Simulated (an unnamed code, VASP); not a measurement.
# Si5Mo: VASP beside the unnamed code

```
CELL_PARAMETERS angstrom
8.35724 0.00000 0.00000
-4.17862 7.23758 0.00000
0.00000 0.00000 2.33590
ATOMIC_POSITIONS crystal
Si 0.50000 0.00000 0.00000
Si 0.00000 0.50000 0.00000
Si 0.50000 0.50000 0.00000
Si 0.33333 0.66667 0.00000
Si 0.66667 0.33333 0.00000
Mo 0.00000 0.00000 0.50000
```

Alike in both runs: functional PBE; k mesh 6 × 6 × 4; occupations gaussian, width 0.1 eV; no spin polarisation.

The unnamed code relaxed the structure, and its values are those at the end. VASP's run is a single point on that final structure, the one shown.

|  | VASP | unnamed code |
| --- | --- | --- |
| version | VASP 6.6.1 | unnamed code |
| potentials or method | VASP PAW PBE potentials, release 64 (Si, Mo_sv) | scalar-relativistic, plane waves, PAW |
| plane-wave cutoff (eV) | 520 | 420 |
| valence electrons in the cell | 34 | 34 |

|  | VASP | unnamed code | unnamed code less VASP |
| --- | --- | --- | --- |
| gap on the k mesh at the Fermi level (eV) | none | none | - |
| pressure (GPa) | 0.1 | 0.1 | -0.03 |

A gap of «none» marks a metal or a gap that the smearing closes. The functional is the same, so the differences come from potentials, cutoffs and numerics.

The k mesh is coarse, so the values compare programs but aren't converged.

Run times:

- unnamed code: 103 s of wall time on 1 thread of an Intel Xeon at 2.7 GHz, started by `dft run input.yaml --threads 1 --pin off --max-ram 2560MiB --backend cpu --events-out ev --progress --plain --runs-dir out`.

Each time is that of a single run on a shared host, so it is rough. The unnamed code's time covers its whole relaxation, of 25 steps. The unnamed code was a development build. These times show the scale of the cost.
